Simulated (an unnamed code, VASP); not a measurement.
**One calculation of GdN, two programs**

```
CELL_PARAMETERS angstrom
0.00000 2.48658 2.48658
2.48658 0.00000 2.48658
2.48658 2.48658 0.00000
ATOMIC_POSITIONS crystal
Gd 0.00000 0.00000 0.00000
N 0.50000 0.50000 0.50000
```

Alike in both runs: task electric field gradients; functional r2SCAN; k mesh 12 × 12 × 12; occupations gaussian, width 0.05 eV; collinear spin.

```csv
,VASP,unnamed code
version,VASP 6.6.1,unnamed code
potentials or method,"VASP PAW PBE potentials, release 64 (Gd, N)","scalar-relativistic, plane waves, PAW"
plane-wave cutoff (eV),800,500
valence electrons in the cell,23,23
```

VASP gave:

```
gap on the k mesh at the Fermi level (eV)                     : none
pressure (GPa)                                                : 0.2
net moment per atom (μB)                                      : 3.50
size of the moment on the site where the two differ most (μB) : 6.79
```

Which values does the unnamed code return?

gap on the k mesh at the Fermi level (eV): none; pressure (GPa): 0.0; net moment per atom (μB): 3.50; size of the moment on the site where the two differ most (μB): 6.93.

VASP's potentials were made for PBE, not for r2SCAN. Site moments also hang on the region over which each program counts them. A gap of «none» marks a metal or a gap that the smearing closes. The unnamed code's warnings: stability check not made.

Spin-orbit coupling is off throughout.

How long it took:

|  | VASP | unnamed code |
| --- | --- | --- |
| wall time | not given | 5.3 s |
| run on | 1 core | 4 threads |
| processor | virtual AMD Turin | AMD EPYC 7R43 (Zen 3) |
| launch command | `mpirun -np 1 vasp_std > vasp.out` | `dft run input.yaml --threads 4 --pin off --max-ram 10240MiB --backend cpu --events-out ev --progress --plain --runs-dir out` |

Each time is that of a single run on a host shared with other jobs, which can slow it. A run may also have computed things that aren't shown. The unnamed code was a development build.
